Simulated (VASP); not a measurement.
# GaP (R3m) in VASP: a series of runs, part 2 of 2

VASP 6.6.1. Earlier steps stand in the parts before.

### 4 Electric field gradients, PBEsol (equal xy, yz and zx shear strains of +2 %)

File INCAR:

```
SYSTEM = GaP
  ALGO = Normal
  EDIFF = 1E-8
  ENCUT = 400
  GGA = PS
  GGA_COMPAT = .FALSE.
  ISIF = 2
  ISMEAR = -1
  LASPH = .TRUE.
  LCHARG = .FALSE.
  LEFG = .TRUE.
  LREAL = .FALSE.
  LWAVE = .FALSE.
  NBANDS = 16
  NELM = 120
  PREC = Accurate
  SIGMA = 0.08
```

File KPOINTS:

```
k-points
0
G
  12 12 12
  0 0 0
```

File POSCAR:

```
GaP
1.0
    0.0545050000      2.7525025000      2.7525025000
    2.7525025000      0.0545050000      2.7525025000
    2.7525025000      2.7525025000      0.0545050000
Ga P
1 1
Direct
    0.0000000000      0.0000000000      0.0000000000
    0.7500000000      0.7500000000      0.7500000000
```

Potentials or basis: VASP PAW PBE potentials, release 64 (Ga_d, P).

On the command line:

```bash
cat potpaw_PBE.64/Ga_d/POTCAR potpaw_PBE.64/P/POTCAR > POTCAR
mpirun -np 1 vasp_std > vasp.out
```

OUTCAR:

```text
SYSTEM = GaP
   EDIFF = 1E-8
   ENCUT = 400
   GGA = PS
   ISIF = 2
   ISMEAR = -1
   LASPH = .TRUE.
   LREAL = .FALSE.
   NELM = 120
   PREC = Accurate

 ion  position               nearest neighbor table
   1  0.000  0.000  0.000-   2 2.34   2 2.34   2 2.34   2 2.41
   2  0.750  0.750  0.750-   1 2.34   1 2.34   1 2.34   1 2.41

  LATTYP: Found a trigonal (rhomboedric) cell.
 ALAT       =     3.8930079399
 COS(alpha) =     0.5197000882

  Lattice vectors:

 A1 = (   0.0545050000,   2.7525025000,   2.7525025000)
 A2 = (   2.7525025000,   0.0545050000,   2.7525025000)
 A3 = (   2.7525025000,   2.7525025000,   0.0545050000)

Analysis of symmetry for initial positions (statically):
=====================================================================
 Subroutine PRICEL returns:
 Original cell was already a primitive cell.

 Routine SETGRP: Setting up the symmetry group for a
 trigonal (rhombohedral) supercell.

 Subroutine GETGRP returns: Found  6 space group operations
 (whereof  6 operations were pure point group operations)
 out of a pool of 12 trial point group operations.

The static configuration has the point symmetry C_3v.

Analysis of symmetry for dynamics (positions and initial velocities):
=====================================================================
 Subroutine PRICEL returns:
 Original cell was already a primitive cell.

 Routine SETGRP: Setting up the symmetry group for a
 trigonal (rhombohedral) supercell.

 Subroutine GETGRP returns: Found  6 space group operations
 (whereof  6 operations were pure point group operations)
 out of a pool of 12 trial point group operations.

The dynamic configuration has the point symmetry C_3v.

 Subroutine INISYM returns: Found  6 space group operations
 (whereof  6 operations are pure point group operations),
 and found     1 'primitive' translations

----------------------------------------------------------------------------------------

                                     Primitive cell

  volume of cell :      40.4687

  direct lattice vectors                    reciprocal lattice vectors
     0.054505000  2.752502500  2.752502500    -0.187139521  0.183505744  0.183505744
     2.752502500  0.054505000  2.752502500     0.183505744 -0.187139521  0.183505744
     2.752502500  2.752502500  0.054505000     0.183505744  0.183505744 -0.187139521

  length of vectors
     3.893007940  3.893007940  3.893007940     0.319952992  0.319952992  0.319952992

  position of ions in fractional coordinates (direct lattice)
     0.000000000  0.000000000  0.000000000
     0.750000000  0.750000000  0.750000000

  ion indices of the primitive-cell ions
   primitive index   ion index
                 1           1
                 2           2

----------------------------------------------------------------------------------------

 KPOINTS: k-points

Automatic generation of k-mesh.
 Grid dimensions read from file:
 generate k-points for:   12   12   12

 Generating k-lattice:

[... 64 lines left out ...]
   NSW    =      0    number of steps for IOM
   IBRION =     -1    ionic relax: 0-MD 1-quasi-New 2-CG
   NFREE  =      0    steps in history (QN), initial steepest desc. (CG)
   ISIF   =      2    stress and relaxation
   ISYM   =      2    0-nonsym 1-usesym 2-fastsym
   POTIM  = 0.5000    time-step for ionic-motion
   TEBEG  =    0.0;   TEEND  =   0.0 temperature during run
   PSTRESS=    0.0 pullay stress
   NELECT =      18.0000    total number of electrons
   NUPDOWN=      -1.0000    fix difference up-down
   EMIN   =  10.00;   EMAX   =-10.00  energy-range for DOS
   EFERMI =   0.00;   METHOD = LEGACY
   ISMEAR =    -1;   SIGMA  =   0.08  broadening in eV -4-tet -1-fermi 0-gaus
   EFERMI_NEDOS =   21; number of points for ismear=-14 and -15
   IALGO  =     38    algorithm
   IMIX   =      4    mixing-type and parameters
     AMIX     =   0.40;   BMIX     =  1.00
     AMIX_MAG =   1.60;   BMIX_MAG =  1.00
  volume/ion in A,a.u.               =      20.23       136.55
  Fermi-wavevector in a.u.,A,eV,Ry     =   1.249662  2.361518 21.247598  1.561654
  Thomas-Fermi vector in A             =   2.383692
   LORBIT       =      0    0 simple, 1 ext, 2 COOP (PROOUT), +10 PAW based schemes
   GGA     = PS    functional components
   LHFCALC =     F    Hartree Fock is set to
   AEXX    =    0.0000 exact exchange contribution
   IVDW    =     0    specifies the selected vdW correction
   LEPSILON=     F    determine dielectric tensor
   LRPA    =     F    only Hartree local field effects (RPA)
 non-spin polarized calculation
  energy-cutoff  :      400.00
  volume of cell :       40.47
 maximum number of plane-waves:       749
 NGX is ok and might be reduce to    28
   NGX = 13   NGY = 13   NGZ = 13

 number of electron      18.0000006 magnetization

 Free energy of the ion-electron system (eV)
  ---------------------------------------------------
  ext. energy  EPLUGINS =         0.00000000
  ---------------------------------------------------
  free energy    TOTEN  =        -9.90906732 eV

  energy without entropy =       -9.90906390  energy(sigma->0) =       -9.90906561

 E-fermi :   5.2806     XC(G=0): -10.0230

 val. band max:        4.6049988828   @ k =   0.0000   0.0000   0.0000
 cond. band min:       6.0195513834   @ k =   0.4167   0.4167  -0.0000
 fundamental gap:      1.4145525006
 Fermi energy:         5.2806258437

 k-point     1 :       0.0000    0.0000    0.0000
  band No.  band energies     occupation
      1      -9.9725      2.00000
      2      -9.9725      2.00000
      3      -9.9663      2.00000
      4      -9.8689      2.00000
      5      -9.8689      2.00000
      6      -7.9583      2.00000
[... 433 lines left out ...]
      3      -9.9307      2.00000
      4      -9.8678      2.00000
      5      -9.8634      2.00000
      6      -5.5872      2.00000
[... 8 lines left out ...]
     15      14.8941      0.00000
     16      16.5003      0.00000

 [... further k-points ...]
[... 5 lines left out ...]
  --------------------------------------------------------------------------------------
  -------------------------------------------------------------------------------------
  Total       -0.1693025     -0.1693025     -0.1693025     -0.4305038     -0.4305038     -0.4305038
  in kB       -6.7027699     -6.7027699     -6.7027699    -17.0438616    -17.0438616    -17.0438616
  external PRESSURE =      -6.7027699 kB  Pullay stress =       0.0000000 kB

 VOLUME and BASIS-vectors are now :
 -----------------------------------------------------------------------------
  energy-cutoff  :      400.00
  volume of cell :       40.47
      direct lattice vectors                 reciprocal lattice vectors
     0.054505000  2.752502500  2.752502500    -0.187139521  0.183505744  0.183505744
     2.752502500  0.054505000  2.752502500     0.183505744 -0.187139521  0.183505744
     2.752502500  2.752502500  0.054505000     0.183505744  0.183505744 -0.187139521

 POSITION                                       TOTAL-FORCE (eV/Angst)
 -----------------------------------------------------------------------------------
      0.00000      0.00000      0.00000        -0.129425     -0.129425     -0.129425
      4.16963      4.16963      4.16963         0.129425      0.129425      0.129425
 -----------------------------------------------------------------------------------
    total drift:                               -0.000221     -0.000221     -0.000221

  FREE ENERGIE OF THE ION-ELECTRON SYSTEM (eV)
  ---------------------------------------------------
  free  energy   TOTEN  =        -9.9090673240 eV

  energy  without entropy=       -9.9090638956  energy(sigma->0) =       -9.90906561

 Electric field gradients (V/A^2)
---------------------------------------------------------------------
 ion       V_xx      V_yy      V_zz      V_xy      V_xz      V_yz
---------------------------------------------------------------------
   1      -0.000    -0.000    -0.000     8.798     8.798     8.798
   2       0.000     0.000     0.000     3.736     3.736     3.736
---------------------------------------------------------------------

 Electric field gradients after diagonalization (V/A^2)
 (convention: |V_zz| > |V_xx| > |V_yy|)
----------------------------------------------------------------------
 ion       V_xx      V_yy      V_zz     asymmetry (V_yy - V_xx)/ V_zz
----------------------------------------------------------------------
   1      -8.798    -8.798    17.596       0.000
   2      -3.736    -3.736     7.471       0.000
----------------------------------------------------------------------

           NMR quadrupolar parameters

 Cq : quadrupolar parameter    Cq=e*Q*V_zz/h
 eta: asymmetry parameters     (V_yy - V_xx)/ V_zz
 Q  : nuclear electric quadrupole moment in mb (millibarn)
----------------------------------------------------------------------
 ion       Cq(MHz)       eta       Q (mb)
----------------------------------------------------------------------
   1       0.043       0.000       1.000
   2       0.018       0.000       1.000
----------------------------------------------------------------------
```

Run time: 49 s. Hardware: 1 thread of Intel Xeon Platinum 8559C (Emerald Rapids), shared host; peak memory 0.21 GiB.

Results:

```
Free energy            : -9.9091 eV
Pressure               : -0.7 GPa
Largest force          : 0.224 eV/Å
Band gap on the k mesh : 1.41 eV, indirect (least direct gap 1.67 eV)
```

Forces on the atoms (eV/Å):
```
Ga  -0.129 -0.129 -0.129
P    0.129  0.129  0.129
```

Electric field gradients, principal values (V/Å²):
```tsv
atom	least	middle	greatest (by size)
1 Ga	-8.798	-8.798	17.596
2 P	-3.736	-3.736	7.471
```

Caveat: the cell differs from its parent crystal (equal xy, yz and zx shear strains of +2 %); without QUAD_EFG the Cq values of the log hold for a quadrupole moment of 1 mb, not for the nuclei; the PAW data sets were made with another functional, which shifts forces and pressure a little. A k mesh can miss the band edges.
